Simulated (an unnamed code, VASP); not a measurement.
## Two plane-wave programs on Al2Ga3P5

```
CELL_PARAMETERS angstrom
-1.94702 1.94702 13.76704
1.94702 -1.94702 13.76704
1.94702 1.94702 -13.76704
ATOMIC_POSITIONS crystal
Al 0.80000 0.80000 0.00000
Al 0.20000 0.20000 0.00000
Ga 0.59999 0.59999 0.00000
Ga 0.00000 0.00000 0.00000
Ga 0.40001 0.40001 0.00000
P 0.95002 0.45002 0.50000
P 0.34979 0.84979 0.50000
P 0.75000 0.25000 0.50000
P 0.15021 0.65021 0.50000
P 0.54998 0.04998 0.50000
```

Alike in both runs: functional PBE; k mesh 10 × 10 × 10; occupations gaussian, width 0.02 eV; no spin polarisation.

The unnamed code relaxed the structure, and its values are those at the end. VASP's run is a single point on that final structure, the one shown.

```csv
,VASP,unnamed code
version,VASP 6.6.1,unnamed code
potentials or method,"VASP PAW PBE potentials, release 64 (Al, Ga_d, P)","scalar-relativistic, plane waves, PAW"
plane-wave cutoff (eV),500,420
valence electrons in the cell,70,70
```

|  | VASP | unnamed code | unnamed code less VASP |
| --- | --- | --- | --- |
| gap on the k mesh at the Fermi level (eV) | 1.57 | 1.58 | +0.001 |
| least direct gap on the mesh (eV) | 1.57 | 1.58 | +0.001 |
| pressure (GPa) | 0.0 | 0.0 | +0.05 |

The functional is the same, so the differences come from potentials, cutoffs and numerics.

How long it took:

- unnamed code: 161 s of wall time on 4 threads of an Intel Xeon at 2.5 GHz (Skylake/Cascade Lake), started by `dft run input.yaml --threads 4 --pin off --max-ram 8192MiB --backend cpu --events-out ev --progress --plain --runs-dir out`.

Each time is that of a single run on a host shared with other jobs, which can slow it. The unnamed code's time covers its whole relaxation, of 3 steps. The unnamed code was a development build.
